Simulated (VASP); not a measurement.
K3RuW:

```
K Ru W
1.0
     4.92344    0.00000    0.00000
     0.00000    4.92344    0.00000
     0.00000    0.00000    4.92057
K Ru W
3 1 1
Direct
  0.50000 0.00000 0.49768
  0.00000 0.50000 0.49768
  0.50000 0.50000 0.99841
  0.00000 0.00000 0.99597
  0.50000 0.50000 0.49873
```

The cell was generated, and may not be a known phase.

```yaml
Program: VASP 6.6.1
Task: relaxation of cell and atoms
Functional: PBE
Potentials_or_basis: VASP PAW PBE potentials, release 64 (K_sv, Ru_pv, W_sv)
Cutoff: 500 eV
k_mesh: 3 × 3 × 3
Occupations: gaussian, width 0.2 eV
Spin: no spin polarisation
```

At the start: pressure 13.9 GPa; volume 23.86 Å³/atom.

Task: Where does the relaxation end?

Result: Over 5 steps the energy falls by 542.0 meV/atom and the volume is 47.38 Å³/atom (+98.6 %); space group Pm-3m (No. 221, to 0.1 Å) before and after.

Step by step:
| step | energy change (eV) | largest force (eV/Å) | pressure (GPa) | volume (Å³) |
| --- | --- | --- | --- | --- |
| 1 | 0.0000 | 0.0173 | 13.90 | 119.28 |
| 2 | -1.9340 | 0.0213 | 4.34 | 158.68 |
| 3 | -2.5413 | 0.0147 | 1.72 | 191.35 |
| 4 | -2.6024 | 0.0038 | -0.78 | 269.55 |
| 5 | -2.7100 | 0.0083 | -0.21 | 236.92 |

Final structure:
```
K Ru W
1.0
     6.18745    0.00000    0.00000
     0.00000    6.18745    0.00000
     0.00000    0.00000    6.18841
K Ru W
3 1 1
Direct
  0.50000 0.00000 0.49727
  0.00000 0.50000 0.49727
  0.50000 0.50000 0.99882
  0.00000 0.00000 0.99602
  0.50000 0.50000 0.49909
```

Caveat: the k points lie up to 0.34 Å⁻¹ apart in the final cell, too coarse for converged energies and pressures of a metal; the volume moved by over 15 % at a fixed basis, so the end points are rough.

Run time: the PBE cell relaxation behind this (5 atoms in its input) needed 2 min on one MPI rank of Intel Xeon 6975P-C (Granite Rapids). Command: `mpirun -np 1 vasp_std > vasp.out`. The host was shared with other jobs.
